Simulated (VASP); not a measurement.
# Al3BN2 (P6/mmm) in VASP: further runs

Al3BN2 is run at these levels: PBE; tasks: relaxation of cell and atoms.

All numbers are computed with VASP 6.6.1; they aren't measurements. Logs are shortened: lines on timing, memory, paths and dates and some standing lists are left out, and cuts for length are marked.

## 1. The cell of the first run

The structure is hexagonal, space group P6/mmm (No. 191). Conventional cell: a = 3.704 Å, b = 3.704 Å, c = 6.287 Å, α = 90.00°, β = 90.00°, γ = 120.00°. Within 2.8 Å of Al (site symmetry -6m2) lie 6 Al at 2.14 Å and 6 N at 2.76 Å. Al (site symmetry 6/mmm) has 2 N at 1.75 Å and 6 Al at 2.14 Å within 2.3 Å. B (site symmetry 6/mmm) has 2 N at 1.39 Å within 1.9 Å. Within 1.9 Å of N (site symmetry 6mm) lie 1 B at 1.39 Å and 1 Al at 1.75 Å.

The cell was built from a structure type or drawn by symmetry, and may not be a known phase.

## 2. Relaxation of cell and atoms, PBE

The input, INCAR:

```
  PREC = Accurate
  ENCUT = 600
  EDIFF = 1E-7
  ISMEAR = 0
  SIGMA = 0.15
  LREAL = False
  LASPH = True
  NELM = 120
  ALGO = Normal
  ISIF = 3
  LWAVE = False
  LCHARG = False
  GGA = PE
  IBRION = 2
  NSW = 36
  EDIFFG = -0.08
  GGA_COMPAT = False
  NELMIN = 4
```

The input, KPOINTS:

```
Automatic mesh
0
Gamma
  4 4 2
```

The input, POSCAR:

```
Al3BN2
1.0
    3.7040590100      0.0000000000      0.0000000000
   -1.8520295100      3.2078092000      0.0000000000
    0.0000000000      0.0000000000      6.2867491300
Al B N
3 1 2
Direct
    0.3333333300      0.6666666700      0.0000000000
    0.6666666700      0.3333333300      0.0000000000
    0.0000000000      0.0000000000      0.0000000000
    0.0000000000      0.0000000000      0.5000000000
    0.0000000000      0.0000000000      0.2787058200
    0.0000000000      0.0000000000      0.7212941800
```

Potentials or basis: VASP PAW PBE potentials, release 64 (Al, B, N).

Run with:

```bash
> cat potpaw_PBE.64/Al/POTCAR potpaw_PBE.64/B/POTCAR potpaw_PBE.64/N/POTCAR > POTCAR
> mpirun -np 1 vasp_std > vasp.out
```

OUTCAR:

```text
PREC = Accurate
   ENCUT = 600
   EDIFF = 1E-7
   ISMEAR = 0
   LREAL = False
   LASPH = True
   NELM = 120
   ISIF = 3
   GGA = PE
   IBRION = 2
   NSW = 36
   EDIFFG = -0.08
   NELMIN = 4

 ion  position               nearest neighbor table
   1  0.333  0.667  0.000-   2 2.14   2 2.14   3 2.14   3 2.14   3 2.14   2 2.14
   2  0.667  0.333  0.000-   1 2.14   1 2.14   3 2.14   3 2.14   3 2.14   1 2.14
   3  0.000  0.000  0.000-   5 1.75   6 1.75   1 2.14   2 2.14   2 2.14   1 2.14   2 2.14   1 2.14

   4  0.000  0.000  0.500-   5 1.39   6 1.39
   5  0.000  0.000  0.279-   4 1.39   3 1.75
   6  0.000  0.000  0.721-   4 1.39   3 1.75

  LATTYP: Found a hexagonal cell.
 ALAT       =     3.7040590100
 C/A-ratio  =     1.6972594424

  Lattice vectors:

 A1 = (   3.7040590100,   0.0000000000,   0.0000000000)
 A2 = (  -1.8520295100,   3.2078092000,   0.0000000000)
 A3 = (   0.0000000000,   0.0000000000,   6.2867491300)

Analysis of symmetry for initial positions (statically):
=====================================================================
 Subroutine PRICEL returns:
 Original cell was already a primitive cell.

 Routine SETGRP: Setting up the symmetry group for a
 hexagonal supercell.

 Subroutine GETGRP returns: Found 24 space group operations
 (whereof 24 operations were pure point group operations)
 out of a pool of 24 trial point group operations.

The static configuration has the point symmetry D_6h.

Analysis of symmetry for dynamics (positions and initial velocities):
=====================================================================
 Subroutine PRICEL returns:
 Original cell was already a primitive cell.

 Routine SETGRP: Setting up the symmetry group for a
 hexagonal supercell.

 Subroutine GETGRP returns: Found 24 space group operations
 (whereof 24 operations were pure point group operations)
 out of a pool of 24 trial point group operations.

The dynamic configuration has the point symmetry D_6h.

 Subroutine INISYM returns: Found 24 space group operations
 (whereof 24 operations are pure point group operations),
 and found     1 'primitive' translations

----------------------------------------------------------------------------------------

                                     Primitive cell

  volume of cell :      74.6986

  direct lattice vectors                    reciprocal lattice vectors
     3.704059010  0.000000000  0.000000000     0.269974101  0.155869620  0.000000000
    -1.852029510  3.207809200  0.000000000     0.000000000  0.311739239  0.000000000
     0.000000000  0.000000000  6.286749130     0.000000000  0.000000000  0.159064722

  length of vectors
     3.704059010  3.704059013  6.286749130     0.311739240  0.311739239  0.159064722

  position of ions in fractional coordinates (direct lattice)
     0.333333330  0.666666670  0.000000000
     0.666666670  0.333333330  0.000000000
     0.000000000  0.000000000  0.000000000
     0.000000000  0.000000000  0.500000000
     0.000000000  0.000000000  0.278705820
     0.000000000  0.000000000  0.721294180

  ion indices of the primitive-cell ions
   primitive index   ion index
                 1           1
                 2           2
                 3           3
                 4           4
                 5           5
                 6           6

----------------------------------------------------------------------------------------

 KPOINTS: Automatic mesh

Automatic generation of k-mesh.
 Grid dimensions read from file:
 generate k-points for:    4    4    2

 Generating k-lattice:

  Cartesian coordinates                     Fractional coordinates (reciprocal lattice)
     0.067493525  0.038967405  0.000000000     0.250000000  0.000000000  0.000000000
     0.000000000  0.077934810  0.000000000     0.000000000  0.250000000  0.000000000
     0.000000000  0.000000000  0.079532361     0.000000000  0.000000000  0.500000000

  Length of vectors
     0.077934810  0.077934810  0.079532361

  Shift w.r.t. Gamma in fractional coordinates (k-lattice)
     0.000000000  0.000000000  0.000000000

 Subroutine IBZKPT returns following result:
 ===========================================

 Found      8 irreducible k-points:

 Following reciprocal coordinates:
            Coordinates               Weight
  0.000000  0.000000  0.000000      1.000000
  0.250000  0.000000  0.000000      6.000000
  0.500000  0.000000  0.000000      3.000000
  0.250000  0.250000  0.000000      6.000000
  0.000000  0.000000  0.500000      1.000000
  0.250000  0.000000  0.500000      6.000000
  0.500000  0.000000  0.500000      3.000000
  0.250000  0.250000  0.500000      6.000000
   k-points           NKPTS =      8   k-points in BZ     NKDIM =      8   number of bands    NBANDS=     15
   number of dos      NEDOS =    301   number of ions     NIONS =      6
   total plane-waves  NPLWV =  45000
   dimension x,y,z NGX =    30 NGY =   30 NGZ =   50
   dimension x,y,z NGXF=    60 NGYF=   60 NGZF=  100
   ions per type =               3   1   2
   NGX,Y,Z   is equivalent  to a cutoff of  13.46, 13.46, 13.22 a.u.
   NGXF,Y,Z  is equivalent  to a cutoff of  26.93, 26.93, 26.44 a.u.
 SYSTEM =  unknown system
   PREC   = accura    normal or accurate (medium, high low for compatibility)
   ISTART =      0    job   : 0-new  1-cont  2-samecut
   ICHARG =      2    charge: 1-file 2-atom 10-const
   ISPIN  =      1    spin polarized calculation?
   LNONCOLLINEAR =      F non collinear calculations
   LSORBIT =      F    spin-orbit coupling
   LASPH  =      T    aspherical Exc in radial PAW
   ENCUT  =  600.0 eV  44.10 Ry    6.64 a.u.   7.40  7.40 12.56*2*pi/ulx,y,z
   NELM   =    120;   NELMIN=  4; NELMDL= -5     # of ELM steps
   EDIFF  = 0.1E-06   stopping-criterion for ELM
   LREAL  =      F    real-space projection
   EDIFFG = -.8E-01   stopping-criterion for IOM
   NSW    =     36    number of steps for IOM
   IBRION =      2    ionic relax: 0-MD 1-quasi-New 2-CG
   NFREE  =      1    steps in history (QN), initial steepest desc. (CG)
   ISIF   =      3    stress and relaxation
   ISYM   =      2    0-nonsym 1-usesym 2-fastsym
   POTIM  = 0.5000    time-step for ionic-motion
   TEBEG  =    0.0;   TEEND  =   0.0 temperature during run
   PSTRESS=    0.0 pullay stress
   NELECT =      22.0000    total number of electrons
   NUPDOWN=      -1.0000    fix difference up-down
   EMIN   =  10.00;   EMAX   =-10.00  energy-range for DOS
   EFERMI =   0.00;   METHOD = LEGACY
   ISMEAR =     0;   SIGMA  =   0.15  broadening in eV -4-tet -1-fermi 0-gaus
   EFERMI_NEDOS =   21; number of points for ismear=-14 and -15
   IALGO  =     38    algorithm
   IMIX   =      4    mixing-type and parameters
     AMIX     =   0.40;   BMIX     =  1.00
     AMIX_MAG =   1.60;   BMIX_MAG =  1.00
  volume/ion in A,a.u.               =      12.45        84.02
  Fermi-wavevector in a.u.,A,eV,Ry     =   1.089210  2.058308 16.141652  1.186378
  Thomas-Fermi vector in A             =   2.225408
   LORBIT       =      0    0 simple, 1 ext, 2 COOP (PROOUT), +10 PAW based schemes
   GGA     = PE    functional components
   LHFCALC =     F    Hartree Fock is set to
   AEXX    =    0.0000 exact exchange contribution
   IVDW    =     0    specifies the selected vdW correction
   LEPSILON=     F    determine dielectric tensor
   LRPA    =     F    only Hartree local field effects (RPA)
 conjugate gradient relaxation of ions
 non-spin polarized calculation
 Gauss-broadening in eV      SIGMA  =   0.15
  energy-cutoff  :      600.00
  volume of cell :       74.70
 maximum number of plane-waves:      2515
 NGX is ok and might be reduce to    30
   NGX = 15   NGY = 15   NGZ = 25

--------------------------------------- Ionic step        1  -------------------------------------------

 number of electron      22.0000004 magnetization

 Free energy of the ion-electron system (eV)
  ---------------------------------------------------
  ext. energy  EPLUGINS =         0.00000000
  ---------------------------------------------------
  free energy    TOTEN  =       -24.53328278 eV

  energy without entropy =      -24.51875119  energy(sigma->0) =      -24.52601698

 E-fermi :   6.1811     XC(G=0):  -9.7110

 val. band max:        6.1604349392   @ k =   0.5000   0.0000   0.5000
 cond. band min:       6.2612926735   @ k =   0.0000   0.0000   0.0000
 fundamental gap:      0.1008577343
 Fermi energy:         6.1811318475

 k-point     1 :       0.0000    0.0000    0.0000
  band No.  band energies     occupation
      1     -10.3773      2.00000
      2      -9.3634      2.00000
      3      -5.7172      2.00000
      4      -0.8808      2.00000
      5       0.7260      2.00000
      6       2.0637      2.00000
      7       2.0637      2.00000
      8       4.1100      2.00000
      9       4.1100      2.00000
     10       5.0276      2.00000
     11       5.0276      2.00000
     12       6.2613      0.44979
     13       6.2613      0.44979
     14       6.6752      0.00000
     15       9.1524      0.00000
[... 237 lines left out ...]
  FREE ENERGIE OF THE ION-ELECTRON SYSTEM (eV)
  ---------------------------------------------------
  free  energy   TOTEN  =       -32.6342466075 eV

  energy  without entropy=      -32.6163279999  energy(sigma->0) =      -32.62528730

[... ionic steps 4 to 11 ...]

--------------------------------------- Ionic step       12  -------------------------------------------

 number of electron      22.0000001 magnetization

------------------------ aborting loop because EDIFF is reached ----------------------------------------

  FORCE on cell =-STRESS in cart. coord.  units (eV):
  Direction    XX          YY          ZZ          XY          YZ          ZX
  --------------------------------------------------------------------------------------
  -------------------------------------------------------------------------------------
  Total        0.3649116      0.3649116      0.7248654     -0.0000000      0.0000000      0.0000000
  in kB        4.9591028      4.9591028      9.8508309     -0.0000000      0.0000000      0.0000000
  external PRESSURE =       6.5896788 kB  Pullay stress =       0.0000000 kB
[... 65 lines left out ...]
  energy  without entropy=      -33.3904829894  energy(sigma->0) =      -33.40080928

--------------------------------------- Ionic step       14  -------------------------------------------

 number of electron      22.0000001 magnetization

 Free energy of the ion-electron system (eV)
  ---------------------------------------------------
  ext. energy  EPLUGINS =         0.00000000
  ---------------------------------------------------
  free energy    TOTEN  =       -33.41239666 eV

  energy without entropy =      -33.39212071  energy(sigma->0) =      -33.40225868

 E-fermi :   2.7212     XC(G=0):  -7.8575

 val. band max:        2.4612992411   @ k =   0.2500   0.0000   0.5000
 cond. band min:       2.7610326044   @ k =   0.5000   0.0000   0.5000
 fundamental gap:      0.2997333633
 Fermi energy:         2.7211770474

 k-point     1 :       0.0000    0.0000    0.0000
  band No.  band energies     occupation
      1     -12.8573      2.00000
      2     -12.2170      2.00000
      3      -6.6009      2.00000
      4      -3.2363      2.00000
      5      -2.7560      2.00000
      6      -1.3279      2.00000
      7      -1.3279      2.00000
      8       0.9778      2.00000
      9       0.9778      2.00000
     10       1.7533      2.00000
     11       1.7533      2.00000
     12       2.8304      0.30311
     13       2.8619      0.18473
     14       2.8619      0.18473
     15       3.6722      0.00000
[... 157 lines left out ...]
  FREE ENERGIE OF THE ION-ELECTRON SYSTEM (eV)
  ---------------------------------------------------
  free  energy   TOTEN  =       -33.4123966562 eV

  energy  without entropy=      -33.3921207118  energy(sigma->0) =      -33.40225868

 reached required accuracy - stopping structural energy minimisation
```

It took 100 s on 1 thread of AMD EPYC 9R45 (Zen 5), shared host; peak memory 0.17 GiB.

Results:

| Quantity | Value |
| --- | --- |
| Free energy | -33.4124 eV |
| Relaxed volume | 19.78 Å³/atom |
| Relaxed cell | a = 4.701 Å, b = 4.701 Å, c = 6.202 Å, α = 90.00°, β = 90.00°, γ = 120.00° |
| Space group after relaxing (to 0.1 Å) | P6/mmm (No. 191) |
| Energy gained by relaxing | 1479.9 meV/atom |
| Ionic steps | 14 |
| Pressure after relaxing | 0.0 GPa |
| Largest force after relaxing | 0.034 eV/Å |
| Band gap on the k mesh | zero (bands 11 and 12 overlap by 0.52 eV) |

Forces on the atoms (eV/Å):
```
Al   0.000  0.000  0.000
Al   0.000  0.000  0.000
Al   0.000  0.000  0.000
B    0.000  0.000  0.000
N    0.000  0.000 -0.034
N    0.000  0.000  0.034
```

The path:
```tsv
step	energy change (eV)	largest force (eV/Å)	pressure (GPa)	volume (Å³)
1	0.0000	4.6845	62.26	74.70
2	-5.2978	19.8573	6.43	135.64
3	-8.1010	6.3507	9.66	106.93
4	-8.0968	7.2440	8.71	109.14
5	-5.4285	10.0378	-9.72	138.60
6	-8.7576	0.9949	-1.48	116.67
7	-8.7697	0.3954	-0.72	115.86
8	-8.7709	0.1512	-0.40	115.54
9	-8.8640	0.5477	1.39	117.41
10	-8.8713	0.4298	0.93	117.04
11	-8.8732	0.7057	0.46	118.61
12	-8.8773	0.1907	0.66	117.89
13	-8.8779	0.0949	-0.52	119.33
14	-8.8791	0.0339	0.01	118.67
```

Final structure:
```xyz
6
Lattice="4.7005 0.0000 0.0000 -2.3503 4.0708 0.0000 0.0000 0.0000 6.2019" Properties=species:S:1:pos:R:3 pbc="T T T"
Al    0.0000    2.7139    0.0000
Al    2.3503    1.3569    0.0000
Al    0.0000    0.0000    0.0000
B     0.0000    0.0000    3.1009
N     0.0000    0.0000    1.7748
N     0.0000    0.0000    4.4271
```

Levels at points of the mesh, in eV from the Fermi level:
```csv
k point,band 7,band 8,band 9,band 10,band 11,band 12,band 13,band 14,band 15
"(0.00, 0.00, 0.00)",-4.05,-1.74,-1.74,-0.97,-0.97,0.11,0.14,0.14,0.95
"(0.50, 0.00, 0.00)",-4.26,-3.03,-2.66,-1.89,-1.56,0.15,2.21,2.38,4.06
"(0.00, 0.00, 0.50)",-3.56,-2.96,-2.96,-0.95,-0.95,-0.48,0.99,1.63,1.63
"(0.50, 0.00, 0.50)",-4.02,-3.92,-3.68,-0.87,0.04,0.36,1.48,1.73,5.00
```

Caveat: the k points lie up to 0.51 Å⁻¹ apart in the final cell, too coarse for converged energies and pressures of a metal; the volume moved by over 15 % at a fixed basis, so the end points are rough; semilocal functionals underestimate gaps, so a narrow gap can read as zero; the relaxation stopped at a loose force limit of 0.08 eV/Å, so its end isn't a converged minimum.

## 3. Relaxation of cell and atoms, PBE

This run uses another cell than the first one, of 11.69 Å³/atom.

The input, INCAR:

```
PREC = Accurate
ENCUT = 600
EDIFF = 1E-7
ISMEAR = 0
SIGMA = 0.15
LREAL = False
LASPH = True
NELM = 120
ALGO = Normal
ISIF = 3
LWAVE = False
LCHARG = False
GGA = PE
IBRION = 2
NSW = 36
EDIFFG = -0.08
GGA_COMPAT = False
NELMIN = 4
```

The input, KPOINTS:

```
regular mesh
0
Gamma
  3 3 4
```

The input, POSCAR:

```
Al3BN2
1.0
    5.2226733700      0.0000000000      0.0000000000
   -2.6113366800      4.5229678100      0.0000000000
    0.0000000000      0.0000000000      2.9694929100
Al B N
3 1 2
Direct
    0.5000000000      0.0000000000      0.5000000000
    0.5000000000      0.5000000000      0.5000000000
    0.0000000000      0.5000000000      0.5000000000
    0.0000000000      0.0000000000      0.0000000000
    0.3333333300      0.6666666700      0.0000000000
    0.6666666700      0.3333333300      0.0000000000
```

Potentials or basis: VASP PAW PBE potentials, release 64 (Al, B, N).

Run with:

```bash
> cat potpaw_PBE.64/Al/POTCAR potpaw_PBE.64/B/POTCAR potpaw_PBE.64/N/POTCAR > POTCAR
> mpirun -np 1 vasp_std > vasp.out
```

Run time: 32 s. Hardware: 1 thread of AMD EPYC 9R45 (Zen 5), shared host; peak memory 0.17 GiB.

The run converged. Its results:

| Item | Value |
| --- | --- |
| Free energy | -33.4638 eV |
| Relaxed volume | 10.58 Å³/atom |
| Relaxed cell | a = 5.307 Å, b = 5.307 Å, c = 2.602 Å, α = 90.00°, β = 90.00°, γ = 120.00° |
| Space group after relaxing (to 0.1 Å) | P6/mmm (No. 191) |
| Energy gained by relaxing | 294.2 meV/atom |
| Ionic steps | 5 |
| Pressure after relaxing | 0.2 GPa |
| Band gap on the k mesh | zero (bands 11 and 12 overlap by 0.12 eV) |

Stress tensor (GPa, compression positive):
```
0.31 0.00 0.00
0.00 0.31 0.00
0.00 0.00 0.06
```

The path:
| step | energy change (eV) | largest force (eV/Å) | pressure (GPa) | volume (Å³) |
| --- | --- | --- | --- | --- |
| 1 | 0.0000 | 0.0000 | -10.40 | 70.15 |
| 2 | -1.6512 | 0.0000 | 5.36 | 62.06 |
| 3 | -1.7634 | 0.0000 | 0.80 | 63.28 |
| 4 | -1.7634 | 0.0000 | -0.33 | 63.62 |
| 5 | -1.7650 | 0.0000 | 0.23 | 63.45 |

Final structure:
```
CELL_PARAMETERS angstrom
5.30677 0.00000 0.00000
-2.65339 4.59580 0.00000
0.00000 0.00000 2.60171
ATOMIC_POSITIONS crystal
Al 0.50000 0.00000 0.50000
Al 0.50000 0.50000 0.50000
Al 0.00000 0.50000 0.50000
B 0.00000 0.00000 0.00000
N 0.33333 0.66667 0.00000
N 0.66667 0.33333 0.00000
```

Levels at points of the mesh, in eV from the Fermi level:
```
           k point  band 8  band 9  band 10  band 11  band 12  band 13  band 14  band 15
(0.00, 0.00, 0.00)   -3.39   -3.16    -1.63    -1.63     1.33     5.00     5.00     5.45
(0.00, 0.00, 0.50)   -5.05   -3.95    -3.19     0.09     0.09     0.40     0.40     1.00
```

Caveat: the k points lie up to 0.60 Å⁻¹ apart in the final cell; semilocal functionals underestimate gaps, so a narrow gap can read as zero.
